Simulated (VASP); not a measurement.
Set up this calculation in VASP 6.6.1, as the native input.

```yaml
Task: single point
Functional: PBEsol
Potentials_or_basis: VASP PAW PBE potentials, release 64 (Nb_sv, H)
Cutoff: 520 eV
k_mesh: 16 × 16 × 16
Occupations: fermi-dirac, width 0.05 eV
Spin: no spin polarisation
Dipole_correction: no
Further_INCAR_settings: ALGO = Normal; EDIFF = 1e-06; NBANDS = 14
```

The structure of NbH2 lies in POSCAR:

```
NbH2
1.0
    0.0000000000      2.2515687846      2.2515687846
    2.2515687846      0.0000000000      2.2515687846
    2.2515687846      2.2515687846      0.0000000000
Nb H
1 2
Direct
    0.0000000000      0.0000000000      0.0000000000
    0.2500000000      0.2500000000      0.2500000000
    0.7500000000      0.7500000000      0.7500000000
```

One way to write it, as run:

INCAR

```
PREC = Accurate ; ENCUT = 520
EDIFF = 1E-6 ; ISMEAR = -1
SIGMA = 0.05 ; LREAL = F
LASPH = T ; NELM = 60
ALGO = Normal ; ISIF = 2
LWAVE = F ; LCHARG = F
GGA = PS ; NBANDS = 14
```

KPOINTS

```
regular mesh
0
Gamma
  16 16 16
```

Potentials or basis: VASP PAW PBE potentials, release 64 (Nb_sv, H).

Command:

```bash
$ cat potpaw_PBE.64/Nb_sv/POTCAR potpaw_PBE.64/H/POTCAR > POTCAR
$ mpirun -np 1 vasp_std > vasp.out
```

Results of the run:

```yaml
Pressure: 1.5 GPa
Band_gap_on_the_k_mesh: zero (an odd number of electrons rules out a gap without spin polarisation)
```

Caveat: the PAW data sets were made with another functional, which shifts forces and pressure a little; an odd number of electrons without spin polarisation forces a metal; a magnetic or distorted state may lie lower.

It took 33 s on 1 thread of Oxide Virtual Turin-like Processor (shared host), peak memory 0.14 GiB.
